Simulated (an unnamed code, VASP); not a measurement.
**One calculation of Al, two programs**

INCAR

```
SYSTEM = Al
PREC     = Accurate       ! precision mode
ENCUT    = 520            ! plane-wave cutoff, eV
EDIFF    = 1E-6           ! SCF threshold, eV
ISMEAR   = 1              ! smearing method
SIGMA    = 0.6            ! smearing width, eV
LREAL    = .False.        ! projectors in reciprocal space
LASPH    = .True.         ! aspherical terms in the spheres
NELM     = 100            ! most SCF steps
ALGO     = Normal         ! electronic algorithm
ISIF     = 2              ! what is computed and relaxed
LWAVE    = .False.        ! write WAVECAR
LCHARG   = .False.        ! write CHGCAR
NBANDS   = 8              ! bands
```

File KPOINTS:

```
Automatic mesh
0
Gamma
  14 14 14
  0 0 0
```

The input POSCAR:

```
Al
1.0
    0.0000000000      1.9916090303      1.9916090303
    1.9916090303      0.0000000000      1.9916090303
    1.9916090303      1.9916090303      0.0000000000
Al
1
Direct
    0.0000000000      0.0000000000      0.0000000000
```

Input for the unnamed code:

```yaml
crystal:
  lattice:
    - [0.0, 1.9916090303, 1.9916090303]
    - [1.9916090303, 0.0, 1.9916090303]
    - [1.9916090303, 1.9916090303, 0.0]
  atoms:
    - { symbol: Al, position: [0.0, 0.0, 0.0] }
hamiltonian:
  xc: lda
  pseudopotentials:
    kind: paw
    paw:
      Al: "pseudopotentials/Al.paw"
basis:
  ecutwfc: 420
  fft_grid_basis: typed
kpoints:
  mp_grid: { grid: [14, 14, 14], shift: [0, 0, 0] }
magnetization:
  spin_polarized: false
scf:
  occupations: { method: methfessel_paxton, width: 0.6 }
  lower_state_search: "off"
output:
  stress: true
```

Alike in both runs: task single point; functional LDA; k mesh 14 × 14 × 14; occupations methfessel-paxton of order 1, width 0.6 eV; no spin polarisation.

|  | VASP | unnamed code |
| --- | --- | --- |
| version | VASP 6.6.1 | unnamed code |
| potentials or method | VASP PAW LDA potentials, release 64 (Al), cutoff 520 eV | plane waves (420 eV) with PAW, scalar-relativistic |
| valence electrons in the cell | 3 | 3 |

```tsv
	VASP	unnamed code	unnamed code less VASP
pressure (GPa)	0.0	-0.1	-0.08
```

LDA's correlation is that of Perdew and Zunger in VASP and of Perdew and Wang (1992) in the unnamed code.

Cost of the runs:

- unnamed code: 0.47 s of wall time on 2 threads of an Arm Neoverse V1, started by `dft run input.yaml --threads 2 --pin off --max-ram 5120MiB --backend cpu --events-out ev --progress --plain --runs-dir out`.

Each run was timed once on a host shared with other jobs, which can slow it. A run may also have computed things that aren't shown. The unnamed code was a development build. These times show the scale of the cost.
